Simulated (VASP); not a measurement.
Runs of VASP 6.6.1 on ZnSnO2. The structure is that of space group P4/mmm (No. 123), or close to it. The cells are those of the table. 

```tsv
task	cell	k mesh	cutoff (eV)	gap on the mesh (eV)	pressure (GPa)
single point	a = 4.064, b = 4.064, c = 3.444 Å, 4 atoms	4 × 4 × 6	520	none	0.3
relaxation of cell and atoms	relaxed from a = 4.319, b = 4.319, c = 2.672 Å, 4 atoms	4 × 4 × 6	600	none	0.0
single point	a = 4.059, b = 4.059, c = 3.459 Å, 4 atoms	12 × 12 × 14	520	(a)	0.4
single point	a = 4.319, b = 4.319, c = 2.672 Å, 4 atoms	4 × 4 × 6	520	none	8.9
```

Alike in all rows: level PBE; potentials or basis VASP PAW PBE potentials, release 64 (Zn, Sn_d, O); no spin polarisation; smearing gaussian 0.1 eV.

**Question.** Estimate the missing entries.

**Answer.** (a) 0.01.

Caveats: some runs use coarse meshes; spin-orbit coupling is left out, which moves the levels of the heavy elements; semilocal functionals underestimate gaps, and a narrow one can read as zero (at least some runs); a cell axis changed by over 15 % at a fixed basis, so the end point is rough (at least some runs).

A k mesh can miss the band edges, and the runs leave out spin-orbit coupling on Sn.

A gap of «none» marks levels without a gap at the run's occupations.

Wall-clock times with 4 atoms in the input: PBE single point (3 runs), 39 s to 7.7 min each; PBE cell relaxation, 5.1 min. They ran on one MPI rank of Intel Xeon 8259CL. Launch command: `mpirun -np 1 vasp_std > vasp.out`. This isn't a like-for-like benchmark. The hosts were shared, so the times are rough.
